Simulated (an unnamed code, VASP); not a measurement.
**Two plane-wave programs on Cl2O2F**

Contents of POSCAR:

```
Cl2O2F
1.0
    0.0000000000      3.4343140000      0.0000000000
    3.2966740000      0.0000000000      0.0000000000
    1.6483370000      1.7171570000     -7.3121980000
F Cl O
1 2 2
Direct
    0.0000000000      0.0000000000      0.0000000000
    0.1607200000      0.1607200000      0.6785600000
    0.8392800000      0.8392800000      0.3214400000
    0.5000000000      0.0000000000      0.0000000000
    0.0000000000      0.5000000000      0.0000000000
```

File INCAR.step1:

```
PREC = Accurate ; ENCUT = 520
ISMEAR = -1 ; SIGMA = 0.1
LREAL = False ; LASPH = True
NELM = 80 ; NBANDS = 24
GGA = PE ; ALGO = Normal
EDIFF = 1E-4 ; LWAVE = True
LCHARG = False
```

File INCAR.step2:

```
PREC = Accurate ; ENCUT = 520
EDIFF = 1E-6 ; ISMEAR = -1
SIGMA = 0.1 ; LREAL = False
LASPH = True ; NELM = 80
ALGO = Normal ; ISIF = 2
LWAVE = False ; LCHARG = True
METAGGA = R2SCAN ; LMIXTAU = True
LELF = True ; LVHAR = True
NBANDS = 24 ; ISTART = 1
```

File KPOINTS:

```
Automatic mesh
0
Gamma
  8 8 8
```

Input for the unnamed code:

```yaml
crystal:
  lattice:
    - [0.0, 3.434314, 0.0]
    - [3.296674, 0.0, 0.0]
    - [1.648337, 1.717157, -7.312198]
  atoms:
    - { symbol: F, position: [0.0, 0.0, 0.0] }
    - { symbol: Cl, position: [0.16072, 0.16072, 0.67856] }
    - { symbol: Cl, position: [0.83928, 0.83928, 0.32144] }
    - { symbol: O, position: [0.5, 0.0, 0.0] }
    - { symbol: O, position: [0.0, 0.5, 0.0] }
  symmetry: { tolerance: 0.0003 }
kpoints:
  mp_grid: { grid: [8, 8, 8], shift: [0, 0, 0] }
  band_path:
    path:
      - [0.0, 0.0, 0.0]
      - [0.0, 0.0, -0.5]
      - [0.0, 0.47459225, -0.26270387]
      - [0.0, 0.52540775, 0.26270387]
      - [0.0, 0.0, 0.0]
      - [0.52757364, 0.0, 0.26378682]
      - [0.47242636, 0.0, -0.26378682]
      - [0.0, 0.0, -0.5]
      - [0.0, 0.0, 0.0]
      - [0.0, 0.5, 0.0]
      - [0.5, 0.5, 0.25]
    npoints: 6
magnetization:
  spin_polarized: false
scf:
  occupations: { method: fermi_dirac }
  lower_state_search: "off"
  max_iter: 200
hamiltonian:
  pseudopotentials: { kind: paw }
  xc: r2scan
basis:
  ecutwfc: 500
  fft_grid_basis: typed
output:
  forces: true
  stress: true
  eigenvalues: true
  bader: true
  populations: true
  elf: true
  write_potential: true
  volumetric_format: npy
  dos:
    e_range: [-12, 8]
    de: 0.05
    projected: { site_lists: { Cl: [Cl], F: [F], O: [O] } }
checkpoint:
  read: saved_state
```

Alike in both runs: task single point; functional r2SCAN; k mesh 8 × 8 × 8; no spin polarisation.

|  | VASP | unnamed code |
| --- | --- | --- |
| version | VASP 6.6.1 | unnamed code |
| potentials or method | VASP PAW PBE potentials, release 64 (F, Cl, O) | PAW plane waves |
| plane-wave cutoff (eV) | 520 | 500 |
| occupations | fermi-dirac, width 0.1 eV | fermi-dirac |
| valence electrons in the cell | 33 | 33 |

The unnamed code gave:

| Quantity | Value |
| --- | --- |
| pressure (GPa) | 8.9 |
| traceless stress, the component that is largest in VASP (GPa) | -2.80 |
| rms of the force components (eV/Å) | 0.586 |

What did VASP give for the same quantities?

Pressure (GPa): 8.6; traceless stress, the component that is largest in VASP (GPa): -2.75; rms of the force components (eV/Å): 0.579.

VASP's potentials were made for PBE, not for r2SCAN. Atom by atom the forces differ by 0.007 eV/Å (rms over components).
